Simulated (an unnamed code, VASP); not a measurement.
# Zr3W in VASP and in the unnamed code

```
CELL_PARAMETERS angstrom
2.91347 -5.01666 0.00000
2.91347 5.01666 0.00000
0.00000 0.00000 2.88910
ATOMIC_POSITIONS crystal
Zr 0.00000 0.50000 0.50000
Zr 0.50000 0.00000 0.50000
Zr 0.00000 0.00000 0.00000
W 0.50000 0.50000 0.50000
```

Alike in both runs: functional PBE; k mesh 4 × 4 × 6; occupations gaussian, width 0.2 eV; no spin polarisation.

The unnamed code relaxed the structure, and its values are those at the end. VASP's run is a single point on that final structure, the one shown.

|  | VASP | unnamed code |
| --- | --- | --- |
| version | VASP 6.6.1 | unnamed code |
| potentials or method | VASP PAW PBE potentials, release 64 (Zr_sv, W_sv) | scalar-relativistic, plane waves, PAW |
| plane-wave cutoff (eV) | 500 | 420 |
| valence electrons in the cell | 50 | 50 |

|  | VASP | unnamed code | unnamed code less VASP |
| --- | --- | --- | --- |
| gap on the k mesh at the Fermi level (eV) | none | none | - |
| pressure (GPa) | -0.2 | -0.2 | -0.07 |

A gap of «none» marks a metal or a gap that the smearing closes.

The k mesh is coarse, so the values compare programs but aren't converged. Spin-orbit coupling is off throughout.

Run times:

- unnamed code: 122 s of wall time on 1 thread of an Intel Xeon at 2.5 GHz (Skylake/Cascade Lake), started by `dft run input.yaml --threads 1 --pin off --max-ram 2560MiB --backend cpu --events-out ev --progress --plain --runs-dir out`.

Each time is that of a single run on a host shared with other jobs, which can slow it. The unnamed code's time covers its whole relaxation, of 15 steps. The unnamed code was a development build. These times show the scale of the cost.
